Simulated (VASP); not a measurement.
# MgO: single point with PBE

MgO, a slab with vacuum:

```
CELL_PARAMETERS angstrom
3.34900 0.00000 0.00000
-1.67450 2.90032 0.00000
0.00000 0.00000 28.00000
ATOMIC_POSITIONS crystal
Mg 0.33333 0.66667 0.50511
O 0.66667 0.33333 0.49489
```

- Program: VASP 6.6.1
- Task: single point
- Functional: PBE
- Potentials or basis: VASP PAW PBE potentials, release 64 (Mg, O)
- Cutoff: 520 eV
- k mesh: 9 × 9 × 1
- Occupations: gaussian, width 0.02 eV
- Spin: no spin polarisation
- Dipole correction: yes
- Further INCAR settings: ALGO = Normal; EDIFF = 1e-06; NBANDS = 11; NELMDL = -8

| Property | Result |
| --- | --- |
| Largest force | 1.457 eV/Å |
| Band gap on the k mesh | 2.61 eV (least direct gap 2.87 eV) |

Forces in eV/Å, atoms in the order of the input:
```
Mg   0.000  0.000 -1.457
O    0.000  0.000  1.457
```

Levels at points of the mesh, in eV from the valence-band top:
```
           k point  band 1  band 2  band 3  band 4  band 5  band 6  band 7  band 8
(0.00, 0.00, 0.00)  -15.24   -1.02   -0.25   -0.25    2.61    4.40    4.86    5.63
```

Wall time 80 s on 1 thread of Intel Xeon 8481C, on a shared host, peak memory 0.41 GiB.
